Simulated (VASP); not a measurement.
Input of a VASP 6.6.1 run:

INCAR

```
SYSTEM = GaP2
  ALGO = Normal
  EDIFF = 1E-7
  EDIFFG = -0.001
  ENCUT = 600
  GGA = PE
  IBRION = 2
  ISIF = 3
  ISMEAR = 0
  LASPH = .True.
  LCHARG = .False.
  LREAL = .False.
  LWAVE = .False.
  NELM = 80
  NSW = 80
  PREC = Accurate
  SIGMA = 0.1
```

KPOINTS

```
k-points
0
Gamma
  6 6 8
  0 0 0
```

File POSCAR:

```
GaP2
1.0
    4.9601514686      0.0000000000      0.0000000000
    0.0000000000      6.1256280153      0.0000000000
    0.0000000000      0.0000000000      3.6409147096
Ga P
2 4
Direct
    0.5000000000      0.0000000000      0.5000000000
    0.0000000000      0.5000000000      0.0000000000
    0.1657770388      0.1069170420      0.0000000000
    0.8342229612      0.8930829580      0.0000000000
    0.6657770388      0.3930829580      0.5000000000
    0.3342229612      0.6069170420      0.5000000000
```

Potentials or basis: VASP PAW PBE potentials, release 64 (Ga_d, P).

The run is started by

```sh
$ cat potpaw_PBE.64/Ga_d/POTCAR potpaw_PBE.64/P/POTCAR > POTCAR
$ mpirun -np 1 vasp_std > vasp.out
```

(1) What does it give for the band gap on the k mesh?

(2) What does it give for the space group after relaxing (to 0.1 Å)?

(3) What does it give for the relaxed volume?

(4) Estimate the relaxed cell.

Answers

(1) zero (bands 23 and 24 overlap by 3.60 eV).

(2) Pnnm (No. 58).

(3) 18.44 Å³/atom.

(4) a = 4.961 Å, b = 6.125 Å, c = 3.641 Å, α = 90.00°, β = 90.00°, γ = 90.00°.

Timing: the PBE cell relaxation behind this (6 atoms in its input) took 33 min (wall time) on one MPI rank of Intel Xeon Platinum 8259CL (Skylake/Cascade Lake). The host was shared with other jobs.
